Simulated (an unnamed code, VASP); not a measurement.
# MnS: VASP beside the unnamed code

```xyz
2
Lattice="0.0000 2.6045 2.6045 2.6045 0.0000 2.6045 2.6045 2.6045 0.0000" Properties=species:S:1:pos:R:3 pbc="T T T"
Mn    0.0000    0.0000    0.0000
S     2.6045    2.6045    2.6045
```

Alike in both runs: task relaxation of cell and atoms; functional PBEsol; dispersion D4; k mesh 9 × 9 × 9; occupations fermi-dirac, width 0.05 eV; collinear spin.

```csv
,VASP,unnamed code
version,VASP 6.6.1,unnamed code
potentials or method,"VASP PAW PBE potentials, release 64 (Mn_pv, S), cutoff 600 eV","all-electron LAPW, scalar-relativistic"
```

VASP gave:

| Item | Value |
| --- | --- |
| net moment per atom (μB) | 1.97 |
| size of the moment on the site where the two differ most (μB) | 3.65 |
| relaxed volume (Å³/atom) | 14.48 |
| relaxed cell length with the largest relative difference (Å) | 3.447 |

Task: What did the unnamed code give for the same quantities?

Result: net moment per atom (μB): 1.97; size of the moment on the site where the two differ most (μB): 3.72; relaxed volume (Å³/atom): 14.46; relaxed cell length with the largest relative difference (Å): 3.445.

VASP's potentials were made for PBE, not for PBEsol. Site moments also hang on the region over which each program counts them. The unnamed code ran all-electron here, and VASP with PAW potentials.

Noted on VASP's run: the volume moved by over 15 %. Noted on the unnamed code's run: the volume moved by over 15 %.

Time and hardware:

|  | VASP | unnamed code |
| --- | --- | --- |
| wall time | not given | 34 s |
| run on | 1 core | 2 threads |
| processor | Intel Xeon Platinum 8488C (Sapphire Rapids) | Arm Neoverse V2 |
| launch command | `mpirun -np 1 vasp_std > vasp.out` | `dft run input.yaml --threads 2 --pin off --max-ram 6144MiB --backend cpu --events-out ev --progress --plain --runs-dir out` |

Each time is that of a single run on a host shared with other jobs, which can slow it. The unnamed code's time covers its whole relaxation, of 7 steps. The unnamed code was a development build. These times show the scale of the cost.
